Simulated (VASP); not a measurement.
# Ni (P6_3/mmc) in VASP: settings compared, part 2 of 2

VASP 6.6.1. Earlier steps stand in the parts before.

### 3 Single point, revPBE+D3(BJ), collinear spin, ferromagnetic start

This run uses another cell than the first one, of 10.42 Å³/atom.

The input, INCAR:

```
SYSTEM = Ni
ALGO = Normal ; EDIFF = 1E-6
ENCUT = 520 ; GGA = RE
ISIF = 2 ; ISMEAR = -1
ISPIN = 2 ; IVDW = 12
LASPH = .TRUE. ; LCHARG = .TRUE.
LELF = .TRUE. ; LMAXMIX = 4
LORBIT = 11 ; LREAL = .FALSE.
LVHAR = .TRUE. ; LWAVE = .FALSE.
MAGMOM = 1 1 ; NBANDS = 21
NELM = 150 ; PREC = Accurate
SIGMA = 0.05
```

The input, KPOINTS:

```
k-points
0
G
  12 12 7
  0 0 0
```

The input, POSCAR:

```
Ni
1.0
    2.4493844123      0.0000000000      0.0000000000
   -1.2246922061      2.1212291247      0.0000000000
    0.0000000000      0.0000000000      4.0109680529
Ni
2
Direct
    0.6666666667      0.3333333333      0.7500000000
    0.3333333333      0.6666666667      0.2500000000
```

Potentials or basis: VASP PAW PBE potentials, release 64 (Ni).

Run with:

```sh
$ cat potpaw_PBE.64/Ni/POTCAR > POTCAR
$ mpirun -np 1 vasp_std > vasp.out
```

OUTCAR:

```text
SYSTEM = Ni
   EDIFF = 1E-6
   ENCUT = 520
   GGA = RE
   ISIF = 2
   ISMEAR = -1
   ISPIN = 2
   IVDW = 12
   LASPH = .TRUE.
   LORBIT = 11
   LREAL = .FALSE.
   NELM = 150
   PREC = Accurate
 IVDW          = 12

 ion  position               nearest neighbor table
   1  0.667  0.333  0.750-   2 2.45   2 2.45   2 2.45   2 2.45   2 2.45   2 2.45
   2  0.333  0.667  0.250-   1 2.45   1 2.45   1 2.45   1 2.45   1 2.45   1 2.45

  LATTYP: Found a hexagonal cell.
 ALAT       =     2.4493844123
 C/A-ratio  =     1.6375412666

  Lattice vectors:

 A1 = (   2.4493844123,   0.0000000000,   0.0000000000)
 A2 = (  -1.2246922061,   2.1212291247,   0.0000000000)
 A3 = (   0.0000000000,   0.0000000000,   4.0109680529)

Analysis of symmetry for initial positions (statically):
=====================================================================
 Subroutine PRICEL returns:
 Original cell was already a primitive cell.

 Routine SETGRP: Setting up the symmetry group for a
 hexagonal supercell.

 Subroutine GETGRP returns: Found 24 space group operations
 (whereof 12 operations were pure point group operations)
 out of a pool of 24 trial point group operations.

The static configuration has the point symmetry D_3d.
 The point group associated with its full space group is D_6h.

Analysis of symmetry for dynamics (positions and initial velocities):
=====================================================================
 Subroutine PRICEL returns:
 Original cell was already a primitive cell.

 Routine SETGRP: Setting up the symmetry group for a
 hexagonal supercell.

 Subroutine GETGRP returns: Found 24 space group operations
 (whereof 12 operations were pure point group operations)
 out of a pool of 24 trial point group operations.

The dynamic configuration has the point symmetry D_3d.
 The point group associated with its full space group is D_6h.

Analysis of structural, dynamic, and magnetic symmetry:
=====================================================================
 Subroutine PRICEL returns:
 Original cell was already a primitive cell.

[... 151 lines left out ...]
  free energy    TOTEN  =       -10.02365614 eV

  energy without entropy =       -9.98870241  energy(sigma->0) =      -10.00617928

 E-fermi :  10.1377     XC(G=0): -13.4230

 val. band max:       10.1354517659   @ k =   0.2500   0.1667   0.1429
 cond. band min:      10.1473924731   @ k =   0.0833   0.0000   0.0000
 fundamental gap:      0.0119407071
 Fermi energy:        10.1376950840

 spin component 1

 k-point     1 :       0.0000    0.0000    0.0000
  band No.  band energies     occupation
      1       0.8037      1.00000
      2       5.0465      1.00000
      3       7.5695      1.00000
      4       7.6647      1.00000
      5       7.6647      1.00000
      6       7.9507      1.00000
[... 565 lines left out ...]
     20      35.3678      0.00000
     21      39.0004      0.00000

 [... further k-points ...]

 spin component 2

 k-point     1 :       0.0000    0.0000    0.0000
  band No.  band energies     occupation
      1       0.7583      1.00000
      2       5.4554      1.00000
      3       8.2967      1.00000
      4       8.3604      1.00000
      5       8.3604      1.00000
      6       8.6671      1.00000
[... 565 lines left out ...]
     20      35.4488      0.00000
     21      39.0388      0.00000

 [... further k-points ...]

------------------------ aborting loop because EDIFF is reached ----------------------------------------

 Edisp (eV)   -1.86681

 E8    (eV) :    -1.3040

  FORCE on cell =-STRESS in cart. coord.  units (eV):
  Direction    XX          YY          ZZ          XY          YZ          ZX
  --------------------------------------------------------------------------------------
  -------------------------------------------------------------------------------------
  Total      -0.02337    -0.02337    -0.01825    -0.00000     0.00000    -0.00000
  in kB      -1.79693    -1.79693    -1.40273    -0.00000     0.00000    -0.00000
  external pressure =       -1.67 kB  Pullay stress =        0.00 kB

 VOLUME and BASIS-vectors are now :
 -----------------------------------------------------------------------------
  energy-cutoff  :      520.00
  volume of cell :       20.84
      direct lattice vectors                 reciprocal lattice vectors
     2.449384412  0.000000000  0.000000000     0.408265846  0.235712396  0.000000000
    -1.224692206  2.121229125  0.000000000     0.000000000  0.471424793  0.000000000
     0.000000000  0.000000000  4.010968053     0.000000000  0.000000000  0.249316371

 POSITION                                       TOTAL-FORCE (eV/Angst)
 -----------------------------------------------------------------------------------
      1.22469      0.70708      3.00823        -0.000000     -0.000000      0.000000
     -0.00000      1.41415      1.00274         0.000000      0.000000      0.000000
 -----------------------------------------------------------------------------------
    total drift:                                0.000000      0.000000     -0.000000

  FREE ENERGIE OF THE ION-ELECTRON SYSTEM (eV)
  ---------------------------------------------------
  free  energy   TOTEN  =       -11.8904650703 eV

  energy  without entropy=      -11.8555113341  energy(sigma->0) =      -11.87298820

 total charge

# of ion       s       p       d       tot
------------------------------------------
    1        0.515   0.537   8.334   9.386
    2        0.515   0.537   8.334   9.386
--------------------------------------------------
tot          1.030   1.074  16.669  18.772

 magnetization (x)

# of ion       s       p       d       tot
------------------------------------------
    1       -0.005  -0.027   0.678   0.646
    2       -0.005  -0.027   0.678   0.646
--------------------------------------------------
tot         -0.010  -0.053   1.356   1.292
```

OSZICAR:

```text
N       E                     dE             d eps       ncg     rms          rms(c)
DAV:   1     0.961320862797E+02    0.96132E+02   -0.92429E+03  6893   0.142E+03
DAV:   2    -0.642461307172E+01   -0.10256E+03   -0.94618E+02  6479   0.235E+02
DAV:   3    -0.118565001060E+02   -0.54319E+01   -0.52477E+01  7331   0.619E+01
DAV:   4    -0.119213229384E+02   -0.64823E-01   -0.64780E-01  7276   0.636E+00
DAV:   5    -0.119230493658E+02   -0.17264E-02   -0.17264E-02  7457   0.105E+00    0.144E+01
DAV:   6    -0.105571221458E+02    0.13659E+01   -0.61303E+00  7532   0.542E+01    0.805E+00
DAV:   7    -0.100593840781E+02    0.49774E+00   -0.12324E+00  7409   0.214E+01    0.297E+00
DAV:   8    -0.100286887978E+02    0.30695E-01   -0.11193E-02  9229   0.153E+00    0.140E+00
DAV:   9    -0.100245788442E+02    0.41100E-02   -0.72822E-04  9750   0.296E-01    0.397E-01
DAV:  10    -0.100236440612E+02    0.93478E-03   -0.13095E-04 10208   0.214E-01    0.479E-02
DAV:  11    -0.100236634241E+02   -0.19363E-04   -0.25807E-05  8122   0.666E-02    0.327E-02
DAV:  12    -0.100236565584E+02    0.68657E-05   -0.31593E-06  7961   0.228E-02    0.172E-02
DAV:  13    -0.100236561446E+02    0.41380E-06   -0.13262E-06  5368   0.128E-02
   1 F= -.11890465E+02 E0= -.11872988E+02  d E =-.349537E-01  mag=     1.2759
```

stdout:

```text
POSCAR found type information on POSCAR Ni
 POSCAR found :  1 types and       2 ions
 scaLAPACK will be used
 -----------------------------------------------------------------------------
|                                                                             |
|                                                                             |
|     You enforced a specific xc type in the INCAR file but a different       |
|     I HOPE YOU KNOW WHAT YOU ARE DOING!                                     |
|                                                                             |
 -----------------------------------------------------------------------------

 LDA part: xc-table for (Slater+PW92), standard interpolation
 POSCAR, INCAR and KPOINTS ok, starting setup
 FFT: planning ... GRIDC
 FFT: planning ... GRID_SOFT
 FFT: planning ... GRID
 WAVECAR not read
 entering main loop
```

Wall time 27 s (1 thread of Intel Xeon 6975P-C (Granite Rapids), shared host); peak memory 0.17 GiB.

What came out:

- Free energy: -11.8905 eV
- Pressure: -0.2 GPa
- Net moment: 1.28 μB per cell
- Site moments: Ni +0.65 μB
- Valence electrons inside the program's atomic spheres: Ni 9.39
- Dispersion energy per atom: -0.933 eV

Levels at points of the mesh, in eV from the Fermi level:
Spin up:
| k point | band 9 | band 10 | band 11 | band 12 | band 13 | band 14 |
| --- | --- | --- | --- | --- | --- | --- |
| (0.00, 0.00, 0.00) | -1.75 | -0.75 | -0.75 | -0.43 | 5.93 | 22.92 |
| (0.50, 0.00, 0.00) | -0.56 | -0.51 | 1.19 | 3.17 | 9.60 | 10.22 |
Spin down:
```csv
k point,band 6,band 7,band 8,band 9,band 10,band 11,band 12,band 13,band 14,band 15
"(0.00, 0.00, 0.00)",-1.47,-1.47,-1.07,-1.07,-0.50,-0.02,-0.02,6.35,22.77,25.31
"(0.50, 0.00, 0.00)",-1.85,-1.46,0.15,0.19,0.29,1.68,3.56,9.70,10.33,12.86
```

Caveat: the PAW data sets were made with another functional, which shifts forces and pressure a little.

### 4 Relaxation of cell and atoms, revPBE+D3(BJ), collinear spin, ferromagnetic start

The input, INCAR:

```
SYSTEM = Ni
PREC = Accurate
ENCUT = 600
EDIFF = 1E-7
ISMEAR = -1
SIGMA = 0.05
LREAL = .False.
LASPH = .True.
NELM = 150
ALGO = Normal
ISIF = 3
LWAVE = .False.
LCHARG = .False.
ISPIN = 2
MAGMOM = 1 1
LORBIT = 11
LMAXMIX = 4
GGA = RE
IVDW = 12
IBRION = 2
NSW = 60
EDIFFG = -0.01
```

The input, KPOINTS:

```
Automatic mesh
0
Gamma
  12 12 7
  0 0 0
```

The input, POSCAR:

```
Ni
1.0
    2.4480228978      0.0000000000      0.0000000000
   -1.2240114489      2.1200500186      0.0000000000
    0.0000000000      0.0000000000      4.0728075700
Ni
2
Direct
    0.6666666667      0.3333333333      0.7500000000
    0.3333333333      0.6666666667      0.2500000000
```

Run with:

```sh
$ cat potpaw_PBE.64/Ni/POTCAR > POTCAR
$ mpirun -np 1 vasp_std > vasp.out
```

Run time: 88 s. Hardware: 1 thread of Intel Xeon 6975P-C (Granite Rapids), shared host; peak memory 0.19 GiB.

Results (log left out):

| Item | Value |
| --- | --- |
| Free energy | -11.8896 eV |
| Relaxed volume | 10.41 Å³/atom |
| Relaxed cell | a = 2.448 Å, b = 2.448 Å, c = 4.012 Å, α = 90.00°, β = 90.00°, γ = 120.00° |
| Space group after relaxing (to 0.1 Å) | P6_3/mmc (No. 194) |
| Energy gained by relaxing | 2.9 meV/atom |
| Ionic steps | 4 |
| Pressure after relaxing | 0.1 GPa |
| Net moment | 1.27 μB per cell |
| Site moments | Ni +0.65 μB |
| Valence electrons inside the program's atomic spheres | Ni 9.39 |
| Dispersion energy per atom | -0.934 eV |

Stress tensor (GPa, compression positive):
```
 0.12  0.00  0.00
 0.00  0.12  0.00
 0.00  0.00 -0.08
```

The path:
| step | energy change (eV) | largest force (eV/Å) | pressure (GPa) | volume (Å³) |
| --- | --- | --- | --- | --- |
| 1 | 0.0000 | 0.0000 | -3.11 | 21.14 |
| 2 | -0.0026 | 0.0000 | 3.36 | 20.52 |
| 3 | -0.0050 | 0.0000 | 0.60 | 20.77 |
| 4 | -0.0058 | 0.0000 | 0.05 | 20.82 |

Final structure:
```
CELL_PARAMETERS angstrom
2.44777 0.00000 0.00000
-1.22388 2.11983 0.00000
0.00000 0.00000 4.01208
ATOMIC_POSITIONS crystal
Ni 0.66667 0.33333 0.75000
Ni 0.33333 0.66667 0.25000
```

Levels at points of the mesh, in eV from the Fermi level:
Spin up:
| k point | band 7 | band 8 | band 9 | band 10 | band 11 | band 12 | band 13 | band 14 | band 15 |
| --- | --- | --- | --- | --- | --- | --- | --- | --- | --- |
| (0.00, 0.00, 0.00) | -2.19 | -1.75 | -1.75 | -0.75 | -0.75 | -0.44 | 5.92 | 22.94 | 25.27 |
| (0.50, 0.00, 0.00) | -2.15 | -0.64 | -0.56 | -0.51 | 1.19 | 3.18 | 9.60 | 10.22 | 12.70 |
Spin down:
| k point | band 6 | band 7 | band 8 | band 9 | band 10 | band 11 | band 12 | band 13 | band 14 | band 15 |
| --- | --- | --- | --- | --- | --- | --- | --- | --- | --- | --- |
| (0.00, 0.00, 0.00) | -1.47 | -1.47 | -1.07 | -1.07 | -0.52 | -0.02 | -0.02 | 6.34 | 22.79 | 25.35 |
| (0.50, 0.00, 0.00) | -1.85 | -1.46 | 0.15 | 0.18 | 0.29 | 1.69 | 3.56 | 9.71 | 10.33 | 12.87 |

Caveat: the PAW data sets were made with another functional, which shifts forces and pressure a little.

### 5 Single point, PBE

The input, INCAR:

```
PREC = Accurate ; ENCUT = 520
EDIFF = 1E-7 ; ISMEAR = -1
SIGMA = 0.05 ; LREAL = F
LASPH = T ; NELM = 100
ALGO = Normal ; ISIF = 2
LWAVE = F ; LCHARG = T
GGA = PE ; LELF = T
LVHAR = T ; NBANDS = 17
```

The input, KPOINTS:

```
regular mesh
0
Gamma
  12 12 7
```

POSCAR is that of step 4.

Run with:

```sh
$ cat potpaw_PBE.64/Ni/POTCAR > POTCAR
$ mpirun -np 1 vasp_std > vasp.out
```

Run time: 38 s. Hardware: 1 thread of Intel Xeon 8259CL, shared host; peak memory 0.14 GiB.

It converged, with:

* Free energy: -10.7960 eV
* Pressure: 5.9 GPa
* Band gap on the k mesh: zero (bands 10 and 11 overlap by 0.49 eV)

Stress tensor (GPa, compression positive):
```
6.50 0.00 0.00
0.00 6.50 0.00
0.00 0.00 4.77
```

Levels at points of the mesh, in eV from the Fermi level:
```
           k point  band 7  band 8  band 9  band 10  band 11  band 12  band 13  band 14
(0.00, 0.00, 0.00)   -1.60   -1.09   -1.09    -0.38    -0.14    -0.14     6.01    23.19
(0.50, 0.00, 0.00)   -1.58    0.01    0.03     0.13     1.66     3.57     9.68    10.24
```

Caveat: the cell stands under pressure; the run has no spin polarisation. Spin polarisation is off, so any magnetic state and its effect on volume and gap are missing.

### 6 The runs side by side

```csv
task,level,spin,cell,cutoff (eV),gap on the mesh (eV),pressure (GPa),moment (μB),relaxed volume (Å³/atom)
relaxation of cell and atoms,BLYP+D4,"collinear, ferromagnetic start","relaxed from a = 2.448, b = 2.448, c = 4.073 Å, angles 90.0, 90.0, 120.0°, 2 atoms",600,none,0.1,1.23,10.73
single point,revPBE+D3(BJ),"collinear, ferromagnetic start","a = 2.449, b = 2.449, c = 4.011 Å, angles 90.0, 90.0, 120.0°, 2 atoms",520,none,-0.2,1.28,-
relaxation of cell and atoms,revPBE+D3(BJ),"collinear, ferromagnetic start","relaxed from a = 2.448, b = 2.448, c = 4.073 Å, angles 90.0, 90.0, 120.0°, 2 atoms",600,none,0.1,1.27,10.41
single point,PBE,off,"a = 2.448, b = 2.448, c = 4.073 Å, angles 90.0, 90.0, 120.0°, 2 atoms",520,none,5.9,-,-
```

Alike in all rows: potentials or basis VASP PAW PBE potentials, release 64 (Ni); k mesh 12 × 12 × 7; smearing fermi-dirac 0.05 eV.

Caveats: the PAW data sets were made with another functional, which shifts forces and pressure a little (at least some runs); the cell stands under pressure (at least some runs).

Total energies depend on the potentials used, so only differences within one code and one set of settings carry meaning.
